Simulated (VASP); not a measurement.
# Al16N17 (a cell with a defect) in VASP: single point with PBE

Aim: the single point of Al16N17 (a cell with a defect) with PBE.

All numbers are computed with VASP 6.6.1; they aren't measurements. Logs are shortened: lines on timing, memory, paths and dates and some standing lists are left out, and cuts for length are marked.

**1. The cell of the first run**

The cell holds a defect, 33 atoms: a = 6.260 Å, b = 6.260 Å, c = 10.036 Å, α = 90.00°, β = 90.00°, γ = 120.00°.

**2. Single point, PBE, collinear spin**

The input, INCAR:

```
SYSTEM = Al16N17
  ALGO = Normal
  EDIFF = 1E-6
  ENCUT = 520
  GGA = PE
  ISIF = 2
  ISMEAR = 0
  ISPIN = 2
  LASPH = .True.
  LCHARG = .True.
  LELF = .True.
  LORBIT = 11
  LREAL = Auto
  LVHAR = .True.
  LWAVE = .False.
  MAGMOM = 0 0 0 0 0 0 0 0 0 0 0 0 0 0 0 0 0 0 0 0 0 0 0 0 0 -0.13 0 0 0 0 0 0 0
  NBANDS = 92
  NELM = 150
  PREC = Accurate
  SIGMA = 0.02
```

The input, KPOINTS:

```
k-points
0
Gamma
  2 2 2
  0 0 0
```

The input, POSCAR:

```
Al16N17
1.0
    3.1302084199     -5.4216800216      0.0000000000
   -6.2604168399      0.0000000000      0.0000000000
    0.0000000000      0.0000000000    -10.0360866438
Al N
16 17
Direct
    0.3373777118      0.1681610955      0.2523752624
    0.3387191779      0.2041513617      0.7444597945
    0.8344035395      0.1649800662      0.2492822241
    0.8304038567      0.1662662680      0.7532008509
    0.3351099646      0.6643373978      0.2540390583
    0.3311512286      0.6672056303      0.7381937067
    0.8326074173      0.6648406735      0.2510304155
    0.8120672896      0.6695442132      0.7494594524
    0.1682886110      0.3320177362      0.0010412425
    0.1637322742      0.3302869755      0.4982413143
    0.6674368435      0.3328489908      0.0024332193
    0.6718518956      0.3337161908      0.5010537651
    0.1672981431      0.8316395201      0.0133597890
    0.1663430886      0.8346112839      0.4986073933
    0.6634557897      0.8299963136      0.0008318980
    0.6698364687      0.8355318644      0.4991689667
    0.3393562498      0.1688844078      0.0644490251
    0.3362669860      0.1684497659      0.5587712820
    0.8333110737      0.1645691278      0.0589089175
    0.8343697861      0.1654538917      0.5619642596
    0.3350127622      0.6624483441      0.0680634817
    0.3333697291      0.6662527176      0.5522363643
    0.8300696430      0.6626079527      0.0626901722
    0.8350719670      0.6677761895      0.5617022053
    0.1659258747      0.3295971535      0.3107595730
    0.1633761116      0.3613125672      0.8103531076
    0.6704796273      0.3329604127      0.3123143623
    0.6610847534      0.3379043465      0.8098489270
    0.1668145291      0.8333282555      0.3100697623
    0.1757746669      0.7965097964      0.8277888877
    0.6697564197      0.8336253508      0.3112536899
    0.6393483175      0.8316712161      0.8098889825
    0.0719489159     -0.0498512967      0.8292351686
```

Potentials or basis: VASP PAW PBE potentials, release 64 (Al, N).

Run with:

```bash
$ cat potpaw_PBE.64/Al/POTCAR potpaw_PBE.64/N/POTCAR > POTCAR
$ mpirun -np 1 vasp_std > vasp.out
```

OUTCAR:

```text
SYSTEM = Al16N17
   EDIFF = 1E-6
   ENCUT = 520
   GGA = PE
   ISIF = 2
   ISMEAR = 0
   ISPIN = 2
   LASPH = .True.
   LORBIT = 11
   LREAL = Auto
   NELM = 150
   PREC = Accurate

 ion  position               nearest neighbor table
   1  0.337  0.168  0.252-  17 1.89  25 1.90  27 1.90  29 1.91  13 3.01  14 3.06  10 3.07  11 3.08
                            12 3.09   9 3.10   7 3.10   5 3.11   3 3.12   3 3.14   5 3.15   7 3.16
   2  0.339  0.204  0.744-  33 1.84  28 1.87  18 1.88  26 1.92  30 2.38   6 2.92   8 2.94  10 2.97
                             9 3.04  12 3.05   4 3.07  11 3.15  14 3.18   4 3.20   8 3.32   6 3.34
   3  0.834  0.165  0.249-  25 1.90  31 1.90  27 1.91  19 1.91  10 3.07  11 3.07  16 3.08   9 3.08
                            15 3.08  12 3.10   1 3.12   7 3.13   5 3.13   5 3.13   7 3.14   1 3.14
   4  0.830  0.166  0.753-  26 1.90  32 1.91  20 1.92  28 1.93   8 3.05   2 3.07  11 3.07  15 3.08
                            12 3.09   9 3.09  16 3.12   6 3.13  10 3.13   6 3.14   2 3.20   8 3.21
   5  0.335  0.664  0.254-  21 1.87  25 1.90  31 1.90  29 1.91  13 3.02  10 3.05  16 3.06  14 3.07
                            15 3.10   7 3.11   9 3.11   1 3.11   3 3.13   3 3.13   1 3.15   7 3.15
   6  0.331  0.667  0.738-  30 1.79  26 1.81  32 1.82  22 1.87   2 2.92  14 3.00   8 3.01  16 3.02
                            10 3.02   4 3.13   4 3.14  15 3.19   9 3.20   8 3.26  13 3.29   2 3.34
   7  0.833  0.665  0.251-  23 1.89  31 1.90  27 1.90  29 1.91  13 3.00  14 3.07  11 3.08  16 3.08
                            12 3.09  15 3.10   1 3.10   5 3.11   3 3.13   3 3.14   5 3.15   1 3.16
   8  0.812  0.670  0.749-  33 1.88  24 1.89  28 1.90  32 1.91  30 2.15   2 2.94   6 3.01  16 3.02
                            15 3.03   4 3.05  12 3.09  11 3.13  14 3.17   4 3.21   6 3.26  13 3.28
   9  0.168  0.332  0.001-  19 1.91  21 1.91  17 1.92  26 1.92   2 3.04   3 3.08   4 3.09   1 3.10
[... 13 lines left out ...]
  16  0.670  0.836  0.499-  31 1.89  20 1.90  22 1.90  24 1.91   8 3.02   6 3.02   5 3.06   7 3.08
                             3 3.08  10 3.09  14 3.11  12 3.11   4 3.12  12 3.15  14 3.15  10 3.17
  17  0.339  0.169  0.064-  11 1.88   1 1.89  13 1.90   9 1.92
  18  0.336  0.168  0.559-   2 1.88  14 1.91  12 1.91  10 1.91
  19  0.833  0.165  0.059-  11 1.90  15 1.91   9 1.91   3 1.91
  20  0.834  0.165  0.562-  12 1.89  16 1.90  10 1.90   4 1.92
  21  0.335  0.662  0.068-   5 1.87  15 1.90  13 1.91   9 1.91
  22  0.333  0.666  0.552-   6 1.87  14 1.90  16 1.90  10 1.90
  23  0.830  0.663  0.063-  11 1.89   7 1.89  13 1.89  15 1.91
  24  0.835  0.668  0.562-   8 1.89  14 1.90  12 1.91  16 1.91
  25  0.166  0.330  0.311-  10 1.88   1 1.90   3 1.90   5 1.90
  26  0.163  0.361  0.810-   6 1.81   4 1.90   2 1.92   9 1.92
  27  0.670  0.333  0.312-  12 1.89   7 1.90   1 1.90   3 1.91
  28  0.661  0.338  0.810-   2 1.87   8 1.90  11 1.93   4 1.93
  29  0.167  0.833  0.310-  14 1.89   1 1.91   7 1.91   5 1.91
  30  0.176  0.797  0.828-  33 1.40   6 1.79  13 1.88   8 2.15   2 2.38
  31  0.670  0.834  0.311-  16 1.89   7 1.90   3 1.90   5 1.90
  32  0.639  0.832  0.810-   6 1.82   4 1.91   8 1.91  15 1.92
  33  0.072  0.950  0.829-  30 1.40   2 1.84   8 1.88  13 2.18

  LATTYP: Found a hexagonal cell.
 ALAT       =     6.2604168398
 C/A-ratio  =     1.6031019820

  Lattice vectors:

 A1 = (   3.1302084199,  -5.4216800216,   0.0000000000)
 A2 = (  -6.2604168399,   0.0000000000,   0.0000000000)
 A3 = (   0.0000000000,   0.0000000000, -10.0360866438)

Analysis of symmetry for initial positions (statically):
=====================================================================
 Subroutine PRICEL returns:
 Original cell was already a primitive cell.

 Routine SETGRP: Setting up the symmetry group for a
 hexagonal supercell.

 Subroutine GETGRP returns: Found  1 space group operations
 (whereof  1 operations were pure point group operations)
 out of a pool of 24 trial point group operations.

The static configuration has the point symmetry C_1 .

Analysis of symmetry for dynamics (positions and initial velocities):
=====================================================================
 Subroutine PRICEL returns:
 Original cell was already a primitive cell.

 Routine SETGRP: Setting up the symmetry group for a
 hexagonal supercell.

 Subroutine GETGRP returns: Found  1 space group operations
 (whereof  1 operations were pure point group operations)
 out of a pool of 24 trial point group operations.

The dynamic configuration has the point symmetry C_1 .

Analysis of structural, dynamic, and magnetic symmetry:
=====================================================================
 Subroutine PRICEL returns:
 Original cell was already a primitive cell.

 Routine SETGRP: Setting up the symmetry group for a
 hexagonal supercell.

 Subroutine GETGRP returns: Found  1 space group operations
 (whereof  1 operations were pure point group operations)
 out of a pool of 24 trial point group operations.

The overall configuration has the point symmetry C_1 .

 Subroutine INISYM returns: Found  1 space group operations
[... 143 lines left out ...]
   LREAL  =      T    real-space projection
   EDIFFG = 0.1E-04   stopping-criterion for IOM
   NSW    =      0    number of steps for IOM
   IBRION =     -1    ionic relax: 0-MD 1-quasi-New 2-CG
   NFREE  =      0    steps in history (QN), initial steepest desc. (CG)
   ISIF   =      2    stress and relaxation
   ISYM   =      2    0-nonsym 1-usesym 2-fastsym
   POTIM  = 0.5000    time-step for ionic-motion
   TEBEG  =    0.0;   TEEND  =   0.0 temperature during run
   PSTRESS=    0.0 pullay stress
   NELECT =     133.0000    total number of electrons
   NUPDOWN=      -1.0000    fix difference up-down
   EMIN   =  10.00;   EMAX   =-10.00  energy-range for DOS
   EFERMI =   0.00;   METHOD = LEGACY
   ISMEAR =     0;   SIGMA  =   0.02  broadening in eV -4-tet -1-fermi 0-gaus
   EFERMI_NEDOS =   21; number of points for ismear=-14 and -15
   IALGO  =     38    algorithm
   IMIX   =      4    mixing-type and parameters
     AMIX     =   0.40;   BMIX     =  1.00
     AMIX_MAG =   1.60;   BMIX_MAG =  1.00
  volume/ion in A,a.u.               =      10.32        69.66
  Fermi-wavevector in a.u.,A,eV,Ry     =   1.196534  2.261120 19.479358  1.431692
  Thomas-Fermi vector in A             =   2.332471
   LORBIT       =     11    0 simple, 1 ext, 2 COOP (PROOUT), +10 PAW based schemes
   GGA     = PE    functional components
   LHFCALC =     F    Hartree Fock is set to
   AEXX    =    0.0000 exact exchange contribution
   IVDW    =     0    specifies the selected vdW correction
   LEPSILON=     F    determine dielectric tensor
   LRPA    =     F    only Hartree local field effects (RPA)
 spin polarized calculation
 Gauss-broadening in eV      SIGMA  =   0.02
  energy-cutoff  :      520.00
  volume of cell :      340.64
 maximum number of plane-waves:      9194
 NGX is ok and might be reduce to    48

 number of electron     132.9999996 magnetization      -0.0003464

 Free energy of the ion-electron system (eV)
  ---------------------------------------------------
  ext. energy  EPLUGINS =         0.00000000
  ---------------------------------------------------
  free energy    TOTEN  =      -240.78293870 eV

  energy without entropy =     -240.78231954  energy(sigma->0) =     -240.78262912

 E-fermi :   7.7346     XC(G=0): -10.9469

 val. band max:        7.7068909725   @ k =   0.0000   0.5000   0.0000
 cond. band min:       7.7630571916   @ k =   0.5000   0.0000   0.5000
 fundamental gap:      0.0561662191
 Fermi energy:         7.7345786444

 spin component 1

 k-point     1 :       0.0000    0.0000    0.0000
  band No.  band energies     occupation
      1     -12.2217      1.00000
      2      -8.8683      1.00000
      3      -8.0986      1.00000
      4      -7.8853      1.00000
      5      -7.1940      1.00000
      6      -7.1165      1.00000
[... 637 lines left out ...]
     77      13.2263      0.00000
     78      13.2676      0.00000
 Fermi energy:         7.7345786444

 spin component 2

 k-point     1 :       0.0000    0.0000    0.0000
  band No.  band energies     occupation
      1     -12.2219      1.00000
      2      -8.8683      1.00000
      3      -8.0986      1.00000
      4      -7.8853      1.00000
      5      -7.1940      1.00000
      6      -7.1165      1.00000
[... 637 lines left out ...]
     77      13.2263      0.00000
     78      13.2676      0.00000
 [bands above 78 left out]

------------------------ aborting loop because EDIFF is reached ----------------------------------------

  FORCE on cell =-STRESS in cart. coord.  units (eV):
  Direction    XX          YY          ZZ          XY          YZ          ZX
  --------------------------------------------------------------------------------------
  -------------------------------------------------------------------------------------
  Total       13.7297250      9.0898041      9.3062711      0.4487246      0.6493675     -1.7611535
  in kB       64.5759623     42.7527023     43.7708264      2.1105175      3.0542147     -8.2833547
  external PRESSURE =      50.3664970 kB  Pullay stress =       0.0000000 kB

 VOLUME and BASIS-vectors are now :
 -----------------------------------------------------------------------------
  energy-cutoff  :      520.00
  volume of cell :      340.64
      direct lattice vectors                 reciprocal lattice vectors
     3.130208420 -5.421680022  0.000000000     0.000000000 -0.184444673  0.000000000
    -6.260416840  0.000000000  0.000000000    -0.159733773 -0.092222337  0.000000000
     0.000000000  0.000000000-10.036086644     0.000000000  0.000000000 -0.099640431

 POSITION                                       TOTAL-FORCE (eV/Angst)
 -----------------------------------------------------------------------------------
      0.00330     -1.82915     -2.53286        -0.016838      0.009145      0.013269
     -0.21781     -1.83643     -7.47146        -0.435358      0.398573     -0.145972
      1.57901     -4.52387     -2.50182        -0.011070     -0.005615      0.013865
      1.55844     -4.50218     -7.55919        -0.269163     -0.157289      0.021347
     -3.11006     -1.81686     -2.54956         0.017517     -0.015183     -0.010247
     -3.14041     -1.79540     -7.40858         0.148713      0.221015      0.042502
[... 25 lines left out ...]
     -3.20531     -3.46634     -8.12812        -0.291865     -0.378992     -0.132529
     -5.72311     -0.39008     -8.32228         0.554776     -0.265156      0.057119
 -----------------------------------------------------------------------------------
    total drift:                                0.009303     -0.007532      0.013197

  FREE ENERGIE OF THE ION-ELECTRON SYSTEM (eV)
  ---------------------------------------------------
  free  energy   TOTEN  =      -240.7829387005 eV

  energy  without entropy=     -240.7823195382  energy(sigma->0) =     -240.78262912

 total charge

# of ion       s       p       d       tot
------------------------------------------
    1        0.367   0.437   0.000   0.803
    2        0.375   0.448   0.000   0.822
    3        0.364   0.431   0.000   0.795
    4        0.361   0.417   0.000   0.778
    5        0.368   0.439   0.000   0.807
    6        0.391   0.503   0.000   0.894
[... 25 lines left out ...]
   32        1.240   2.617   0.000   3.858
   33        1.293   2.551   0.000   3.844
--------------------------------------------------
tot         26.755  51.645   0.000  78.400

 magnetization (x)

# of ion       s       p       d       tot
------------------------------------------
    1       -0.000  -0.000   0.000  -0.000
    2        0.000  -0.000   0.000  -0.000
    3       -0.000  -0.000   0.000  -0.000
    4        0.000   0.000   0.000   0.000
    5       -0.000  -0.000   0.000  -0.000
    6       -0.000   0.000   0.000   0.000
[... 25 lines left out ...]
   32       -0.000  -0.000   0.000  -0.000
   33       -0.000  -0.000   0.000  -0.000
--------------------------------------------------
tot         -0.000  -0.001   0.000  -0.001
```

Run time: 12 min. Hardware: 1 thread of Oxide Virtual Turin-like, shared host; peak memory 0.73 GiB.

Results:

- Free energy: -240.7829 eV
- Pressure: 5.0 GPa
- Largest force: 0.618 eV/Å
- Net moment: 0.00 μB per cell
- Valence electrons inside the program's atomic spheres: Al 0.80, 0.82, 0.78, 0.81, 0.89, 0.79 (each value once); N 3.86, 3.85, 3.87, 3.84 (each value once)

Forces in eV/Å, atoms in the order of the input:
```
Al  -0.017  0.009  0.013
Al  -0.435  0.399 -0.146
Al  -0.011 -0.006  0.014
Al  -0.269 -0.157  0.021
Al   0.018 -0.015 -0.010
Al   0.149  0.221  0.043
Al   0.005  0.015 -0.025
Al   0.198  0.115  0.172
Al  -0.037 -0.020  0.180
Al  -0.010  0.003 -0.018
Al  -0.017  0.015 -0.006
Al   0.002  0.059  0.003
Al   0.061  0.023 -0.105
Al  -0.037 -0.023 -0.013
Al  -0.007 -0.032 -0.106
Al  -0.037 -0.010  0.036
N    0.005  0.028  0.018
N   -0.011  0.017 -0.014
N   -0.007 -0.002  0.037
N   -0.026  0.034  0.011
N    0.031 -0.055 -0.036
N   -0.030 -0.037  0.005
N    0.000  0.024 -0.034
N   -0.012  0.019  0.011
N   -0.008  0.009 -0.006
N   -0.082 -0.241  0.242
N    0.003  0.015  0.003
N   -0.127  0.049  0.004
N    0.003  0.001  0.002
N    0.453  0.204 -0.216
N   -0.010 -0.016 -0.004
N   -0.292 -0.379 -0.133
N    0.555 -0.265  0.057
```

Caveat: the k points lie up to 0.58 Å⁻¹ apart.
